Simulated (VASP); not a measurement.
# Lu (I4_1/amd) in VASP: notebook

Lu is run at these levels: PBE; tasks: single point.

Everything below comes from runs of VASP 6.6.1. Logs are shortened: lines on timing, memory, paths and dates and some standing lists are left out, and cuts for length are marked.

## 1. The cell of the first run

Symmetry: I4_1/amd, No. 141, tetragonal system. Conventional cell: a = 5.566 Å, b = 5.566 Å, c = 3.068 Å, α = 90.00°, β = 90.00°, γ = 90.00°. Within 3.8 Å of Lu (site symmetry -4m2) lie 10 Lu at 2.89 to 3.61 Å.

## 2. Single point, PBE (23.76 Å³/atom)

The input, INCAR:

```
SYSTEM = Lu
PREC = Accurate
ENCUT = 520
EDIFF = 1E-7
ISMEAR = -1
SIGMA = 0.05
LREAL = .False.
LASPH = .True.
NELM = 80
ALGO = Normal
ISIF = 2
LWAVE = .False.
LCHARG = .False.
GGA = PE
NBANDS = 32
```

The input, KPOINTS:

```
Automatic mesh
0
Gamma
  15 15 15
  0 0 0
```

The input, POSCAR:

```
Lu
1.0
   -2.7829531803      2.7829531803      1.5340750168
    2.7829531803     -2.7829531803      1.5340750168
    2.7829531803      2.7829531803     -1.5340750168
Lu
2
Direct
   -0.3750000000     -0.1250000000     -0.2500000000
    0.3750000000      0.1250000000      0.2500000000
```

Potentials or basis: VASP PAW PBE potentials, release 64 (Lu).

Launch:

```sh
> cat potpaw_PBE.64/Lu/POTCAR > POTCAR
> mpirun -np 1 vasp_std > vasp.out
```

OUTCAR:

```text
SYSTEM = Lu
   PREC = Accurate
   ENCUT = 520
   EDIFF = 1E-7
   ISMEAR = -1
   LREAL = .False.
   LASPH = .True.
   NELM = 80
   ISIF = 2
   GGA = PE

 ion  position               nearest neighbor table
   1  0.625  0.875  0.750-   2 2.89   2 2.89   2 2.89   2 2.89   2 3.61   2 3.61   2 3.61   2 3.61

   2  0.375  0.125  0.250-   1 2.89   1 2.89   1 2.89   1 2.89   1 3.61   1 3.61   1 3.61   1 3.61

  LATTYP: Found a body centered tetragonal cell.
 ALAT       =     5.5659063606
 C/A-ratio  =     0.5512399661

  Lattice vectors:

 A1 = (  -2.7829531803,   2.7829531803,   1.5340750168)
 A2 = (   2.7829531803,  -2.7829531803,   1.5340750168)
 A3 = (   2.7829531803,   2.7829531803,  -1.5340750168)

Analysis of symmetry for initial positions (statically):
=====================================================================
 Subroutine PRICEL returns:
 Original cell was already a primitive cell.

 Routine SETGRP: Setting up the symmetry group for a
 body centered tetragonal supercell.

 Subroutine GETGRP returns: Found 16 space group operations
 (whereof  4 operations were pure point group operations)
 out of a pool of 16 trial point group operations.

The static configuration has the point symmetry C_2h.
 The point group associated with its full space group is D_4h.

Analysis of symmetry for dynamics (positions and initial velocities):
=====================================================================
 Subroutine PRICEL returns:
 Original cell was already a primitive cell.

 Routine SETGRP: Setting up the symmetry group for a
 body centered tetragonal supercell.

 Subroutine GETGRP returns: Found 16 space group operations
 (whereof  4 operations were pure point group operations)
 out of a pool of 16 trial point group operations.

The dynamic configuration has the point symmetry C_2h.
 The point group associated with its full space group is D_4h.

 Subroutine INISYM returns: Found 16 space group operations
 (whereof  4 operations are pure point group operations),
 and found     1 'primitive' translations

----------------------------------------------------------------------------------------

                                     Primitive cell

  volume of cell :      47.5246

  direct lattice vectors                    reciprocal lattice vectors
    -2.782953180  2.782953180  1.534075017     0.000000000  0.179665258  0.325929302
[... 81 lines left out ...]
   LNONCOLLINEAR =      F non collinear calculations
   LSORBIT =      F    spin-orbit coupling
   LASPH  =      T    aspherical Exc in radial PAW
   ENCUT  =  520.0 eV  38.22 Ry    6.18 a.u.   7.85  7.85  7.85*2*pi/ulx,y,z
   NELM   =     80;   NELMIN=  2; NELMDL= -5     # of ELM steps
   EDIFF  = 0.1E-06   stopping-criterion for ELM
   LREAL  =      F    real-space projection
   EDIFFG = 0.1E-05   stopping-criterion for IOM
   NSW    =      0    number of steps for IOM
   IBRION =     -1    ionic relax: 0-MD 1-quasi-New 2-CG
   NFREE  =      0    steps in history (QN), initial steepest desc. (CG)
   ISIF   =      2    stress and relaxation
   ISYM   =      2    0-nonsym 1-usesym 2-fastsym
   POTIM  = 0.5000    time-step for ionic-motion
   TEBEG  =    0.0;   TEEND  =   0.0 temperature during run
   PSTRESS=    0.0 pullay stress
   NELECT =      50.0000    total number of electrons
   NUPDOWN=      -1.0000    fix difference up-down
   EMIN   =  10.00;   EMAX   =-10.00  energy-range for DOS
   EFERMI =   0.00;   METHOD = LEGACY
   ISMEAR =    -1;   SIGMA  =   0.05  broadening in eV -4-tet -1-fermi 0-gaus
   EFERMI_NEDOS =   21; number of points for ismear=-14 and -15
   IALGO  =     38    algorithm
   IMIX   =      4    mixing-type and parameters
     AMIX     =   0.40;   BMIX     =  1.00
     AMIX_MAG =   1.60;   BMIX_MAG =  1.00
  volume/ion in A,a.u.               =      23.76       160.36
  Fermi-wavevector in a.u.,A,eV,Ry     =   1.665043  3.146474 37.720345  2.772367
  Thomas-Fermi vector in A             =   2.751481
   LORBIT       =      0    0 simple, 1 ext, 2 COOP (PROOUT), +10 PAW based schemes
   GGA     = PE    functional components
   LHFCALC =     F    Hartree Fock is set to
   AEXX    =    0.0000 exact exchange contribution
   IVDW    =     0    specifies the selected vdW correction
   LEPSILON=     F    determine dielectric tensor
   LRPA    =     F    only Hartree local field effects (RPA)
 non-spin polarized calculation
  energy-cutoff  :      520.00
  volume of cell :       47.52
 maximum number of plane-waves:      1302
   NGX = 15   NGY = 15   NGZ = 15

 number of electron      49.9999982 magnetization

 Free energy of the ion-electron system (eV)
  ---------------------------------------------------
  ext. energy  EPLUGINS =         0.00000000
  ---------------------------------------------------
  free energy    TOTEN  =        -7.54956551 eV

  energy without entropy =       -7.52572030  energy(sigma->0) =       -7.53764291

 E-fermi :   3.0117     XC(G=0): -11.6678

 val. band max:        3.0099729554   @ k =  -0.1333   0.1333   0.0667
 cond. band min:       3.0169857234   @ k =  -0.4000  -0.4667   0.1333
 fundamental gap:      0.0070127680
 Fermi energy:         3.0117418762

 k-point     1 :       0.0000    0.0000    0.0000
  band No.  band energies     occupation
      1     -53.1423      2.00000
      2     -52.9428      2.00000
      3     -24.3651      2.00000
      4     -24.3651      2.00000
      5     -23.2747      2.00000
      6     -23.2747      2.00000
[... 829 lines left out ...]
     31       7.6307      0.00000
     32       9.8309      0.00000

 [... further k-points ...]

------------------------ aborting loop because EDIFF is reached ----------------------------------------

  FORCE on cell =-STRESS in cart. coord.  units (eV):
  Direction    XX          YY          ZZ          XY          YZ          ZX
  --------------------------------------------------------------------------------------
  -------------------------------------------------------------------------------------
  Total        4.0936230      4.0936230      4.0686900      0.0000000     -0.0000000      0.0000000
  in kB      138.0066576    138.0066576    137.1661014      0.0000000     -0.0000000      0.0000000
  external PRESSURE =     137.7264722 kB  Pullay stress =       0.0000000 kB

 VOLUME and BASIS-vectors are now :
 -----------------------------------------------------------------------------
  energy-cutoff  :      520.00
  volume of cell :       47.52
      direct lattice vectors                 reciprocal lattice vectors
    -2.782953180  2.782953180  1.534075017     0.000000000  0.179665258  0.325929302
     2.782953180 -2.782953180  1.534075017     0.179665258  0.000000000  0.325929302
     2.782953180  2.782953180 -1.534075017     0.179665258  0.179665258  0.000000000

 POSITION                                       TOTAL-FORCE (eV/Angst)
 -----------------------------------------------------------------------------------
      2.78295      1.39148      1.15056        -0.000000     -0.000000      0.000000
      0.00000      1.39148      0.38352         0.000000      0.000000     -0.000000
 -----------------------------------------------------------------------------------
    total drift:                                0.000000     -0.000000      0.000000

  FREE ENERGIE OF THE ION-ELECTRON SYSTEM (eV)
  ---------------------------------------------------
  free  energy   TOTEN  =        -7.5495655148 eV

  energy  without entropy=       -7.5257202996  energy(sigma->0) =       -7.53764291
```

OSZICAR:

```text
N       E                     dE             d eps       ncg     rms          rms(c)
DAV:   1     0.221305543941E+03    0.22131E+03   -0.18848E+04 26968   0.509E+03
DAV:   2     0.196822063964E+02   -0.20162E+03   -0.19365E+03 20192   0.538E+02
DAV:   3    -0.592730566252E+01   -0.25610E+02   -0.25052E+02 26248   0.116E+02
DAV:   4    -0.782017714123E+01   -0.18929E+01   -0.18597E+01 27768   0.235E+01
DAV:   5    -0.787715825588E+01   -0.56981E-01   -0.56948E-01 26896   0.418E+00    0.516E+00
DAV:   6    -0.758898423618E+01    0.28817E+00   -0.86014E-01 29432   0.152E+01    0.221E+00
DAV:   7    -0.754901511175E+01    0.39969E-01   -0.16787E-01 24504   0.276E+00    0.537E-01
DAV:   8    -0.754830410029E+01    0.71101E-03   -0.39111E-02 28288   0.150E+00    0.236E-01
DAV:   9    -0.754902203920E+01   -0.71794E-03   -0.12474E-03 27624   0.333E-01    0.141E-01
DAV:  10    -0.754956282751E+01   -0.54079E-03   -0.99138E-04 29272   0.287E-01    0.176E-02
DAV:  11    -0.754956237894E+01    0.44857E-06   -0.76618E-05 26976   0.988E-02    0.152E-02
DAV:  12    -0.754956560411E+01   -0.32252E-05   -0.74103E-06 24064   0.240E-02    0.356E-03
DAV:  13    -0.754956551478E+01    0.89338E-07   -0.44487E-07 22096   0.661E-03
   1 F= -.75495655E+01 E0= -.75376429E+01  d E =-.238452E-01
```

stdout:

```text
POSCAR found type information on POSCAR Lu
 POSCAR found :  1 types and       2 ions
 scaLAPACK will be used
 LDA part: xc-table for (Slater+PW92), standard interpolation
 POSCAR, INCAR and KPOINTS ok, starting setup
 FFT: planning ... GRIDC
 FFT: planning ... GRID_SOFT
 FFT: planning ... GRID
 WAVECAR not read
 entering main loop
```

Wall time 4.3 min (1 thread of AMD EPYC 7R13, shared host); peak memory 0.47 GiB.

Results:

| Item | Value |
| --- | --- |
| Free energy | -7.5496 eV |
| Pressure | 13.8 GPa |
| Band gap on the k mesh | zero (bands 25 and 26 overlap by 1.61 eV) |

Caveat: the cell stands under pressure; spin-orbit coupling is left out, which moves the levels of the heavy elements.

## 3. Single point, PBE (26.81 Å³/atom)

This run uses another cell than the first one, of 26.81 Å³/atom.

The input, INCAR:

```
ALGO = Normal
EDIFF = 1E-7
ENCUT = 520
GGA = PE
ISIF = 2
ISMEAR = -1
LASPH = True
LCHARG = False
LREAL = False
LWAVE = False
NBANDS = 32
NELM = 100
PREC = Accurate
SIGMA = 0.05
```

The input, KPOINTS:

```
k-points
0
Gamma
  15 15 15
```

The input, POSCAR:

```
Lu
1.0
   -2.9119513394      2.9119513394      1.5808047781
    2.9119513394     -2.9119513394      1.5808047781
    2.9119513394      2.9119513394     -1.5808047781
Lu
2
Direct
   -0.3750000000     -0.1250000000     -0.2500000000
    0.3750000000      0.1250000000      0.2500000000
```

Potentials or basis: VASP PAW PBE potentials, release 64 (Lu).

Launch:

```sh
> cat potpaw_PBE.64/Lu/POTCAR > POTCAR
> mpirun -np 1 vasp_std > vasp.out
```

OUTCAR:

```text
EDIFF = 1E-7
   ENCUT = 520
   GGA = PE
   ISIF = 2
   ISMEAR = -1
   LASPH = True
   LREAL = False
   NELM = 100
   PREC = Accurate

 ion  position               nearest neighbor table
   1  0.625  0.875  0.750-   2 3.02   2 3.02   2 3.02   2 3.02   2 3.76   2 3.76   2 3.76   2 3.76

   2  0.375  0.125  0.250-   1 3.02   1 3.02   1 3.02   1 3.02   1 3.76   1 3.76   1 3.76   1 3.76

  LATTYP: Found a body centered tetragonal cell.
 ALAT       =     5.8239026788
 C/A-ratio  =     0.5428678552
[... 1031 lines left out ...]

------------------------ aborting loop because EDIFF is reached ----------------------------------------

  FORCE on cell =-STRESS in cart. coord.  units (eV):
  Direction    XX          YY          ZZ          XY          YZ          ZX
  --------------------------------------------------------------------------------------
  -------------------------------------------------------------------------------------
  Total        1.9489924      1.9489924      1.9465555      0.0000000      0.0000000      0.0000000
  in kB       58.2390472     58.2390472     58.1662301      0.0000000      0.0000000      0.0000000
  external PRESSURE =      58.2147748 kB  Pullay stress =       0.0000000 kB

 VOLUME and BASIS-vectors are now :
 -----------------------------------------------------------------------------
  energy-cutoff  :      520.00
  volume of cell :       53.62
      direct lattice vectors                 reciprocal lattice vectors
    -2.911951339  2.911951339  1.580804778     0.000000000  0.171706166  0.316294591
     2.911951339 -2.911951339  1.580804778     0.171706166  0.000000000  0.316294591
     2.911951339  2.911951339 -1.580804778     0.171706166  0.171706166  0.000000000

 POSITION                                       TOTAL-FORCE (eV/Angst)
 -----------------------------------------------------------------------------------
      2.91195      1.45598      1.18560        -0.000000     -0.000000      0.000000
      0.00000      1.45598      0.39520         0.000000      0.000000     -0.000000
 -----------------------------------------------------------------------------------
    total drift:                               -0.000000     -0.000000      0.000000

  FREE ENERGIE OF THE ION-ELECTRON SYSTEM (eV)
  ---------------------------------------------------
  free  energy   TOTEN  =        -7.9127260092 eV

  energy  without entropy=       -7.8870341351  energy(sigma->0) =       -7.89988007
```

stdout:

```text
POSCAR found type information on POSCAR Lu
 POSCAR found :  1 types and       2 ions
 scaLAPACK will be used
 LDA part: xc-table for (Slater+PW92), standard interpolation
 POSCAR, INCAR and KPOINTS ok, starting setup
 FFT: planning ... GRIDC
 FFT: planning ... GRID_SOFT
 FFT: planning ... GRID
 WAVECAR not read
 entering main loop
```

Wall time 8.5 min (1 thread of AMD EPYC 7R13, shared host); peak memory 0.52 GiB.

What came out:

- Free energy: -7.9127 eV
- Pressure: 5.8 GPa
- Band gap on the k mesh: zero (bands 25 and 26 overlap by 1.47 eV)

Caveat: the cell stands under pressure; spin-orbit coupling is left out, which moves the levels of the heavy elements.
